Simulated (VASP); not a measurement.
Here is a VASP 6.6.1 calculation.

Contents of INCAR:

```
SYSTEM = SrTi2O4
  PREC = Accurate
  ENCUT = 600
  EDIFF = 1E-6
  ISMEAR = 0
  SIGMA = 0.15
  LREAL = .FALSE.
  LASPH = .TRUE.
  NELM = 150
  ALGO = Normal
  ISIF = 3
  LWAVE = .FALSE.
  LCHARG = .FALSE.
  ISPIN = 2
  MAGMOM = 0 0 1 1 1 1 0 0 0 0 0 0 0 0
  LORBIT = 11
  LMAXMIX = 4
  GGA = PE
  IBRION = 2
  NSW = 36
  EDIFFG = -0.08
```

The input KPOINTS:

```
regular mesh
0
G
  3 3 3
  0 0 0
```

The input POSCAR:

```
SrTi2O4
1.0
    0.0000000000      4.4850000000      4.4850000000
    4.4850000000      0.0000000000      4.4850000000
    4.4850000000      4.4850000000      0.0000000000
Sr Ti O
2 4 8
Direct
    0.7500000000      0.7500000000      0.7500000000
    0.5000000000      0.5000000000      0.5000000000
    0.1250000000      0.1250000000      0.6250000000
    0.6250000000      0.1250000000      0.1250000000
    0.1250000000      0.6250000000      0.1250000000
    0.1250000000      0.1250000000      0.1250000000
    0.8950000000      0.8950000000      0.8950000000
    0.8950000000      0.3150000000      0.8950000000
    0.3150000000      0.8950000000      0.8950000000
    0.3550000000      0.3550000000      0.9350000000
    0.8950000000      0.8950000000      0.3150000000
    0.3550000000      0.9350000000      0.3550000000
    0.9350000000      0.3550000000      0.3550000000
    0.3550000000      0.3550000000      0.3550000000
```

Potentials or basis: VASP PAW PBE potentials, release 64 (Sr_sv, Ti_sv, O).

Run with:

```sh
$ cat potpaw_PBE.64/Sr_sv/POTCAR potpaw_PBE.64/Ti_sv/POTCAR potpaw_PBE.64/O/POTCAR > POTCAR
$ mpirun -np 1 vasp_std > vasp.out
```

Estimate the site moments.

Sr +0.01; Ti +0.33; O -0.00 μB.

Estimate the net moment.

1.57 μB per cell.

Estimate the relaxed volume.

13.30 Å³/atom.

Final structure:
```cif
data_structure
_symmetry_space_group_name_H-M 'P 1'
_symmetry_Int_Tables_number 1
_cell_length_a 6.4100
_cell_length_b 6.4100
_cell_length_c 6.4100
_cell_angle_alpha 60.000
_cell_angle_beta 60.000
_cell_angle_gamma 60.000
_cell_volume 186.24
loop_
_atom_site_label
_atom_site_type_symbol
_atom_site_fract_x
_atom_site_fract_y
_atom_site_fract_z
_atom_site_occupancy
Sr1 Sr 0.75000 0.75000 0.75000 1
Sr2 Sr 0.50000 0.50000 0.50000 1
Ti1 Ti 0.12500 0.12500 0.62500 1
Ti2 Ti 0.62500 0.12500 0.12500 1
Ti3 Ti 0.12500 0.62500 0.12500 1
Ti4 Ti 0.12500 0.12500 0.12500 1
O1 O 0.89653 0.89653 0.89653 1
O2 O 0.89653 0.31040 0.89653 1
O3 O 0.31040 0.89653 0.89653 1
O4 O 0.35347 0.35347 0.93960 1
O5 O 0.89653 0.89653 0.31040 1
O6 O 0.35347 0.93960 0.35347 1
O7 O 0.93960 0.35347 0.35347 1
O8 O 0.35347 0.35347 0.35347 1
```

Caveat: the k points lie up to 0.40 Å⁻¹ apart in the final cell; a moment this small can come from the mesh or the smearing.

Run time: the PBE cell relaxation behind this (14 atoms in its input) took 8 min on one MPI rank of Intel Xeon 6975P-C (Granite Rapids). The host was shared, so the time is rough.
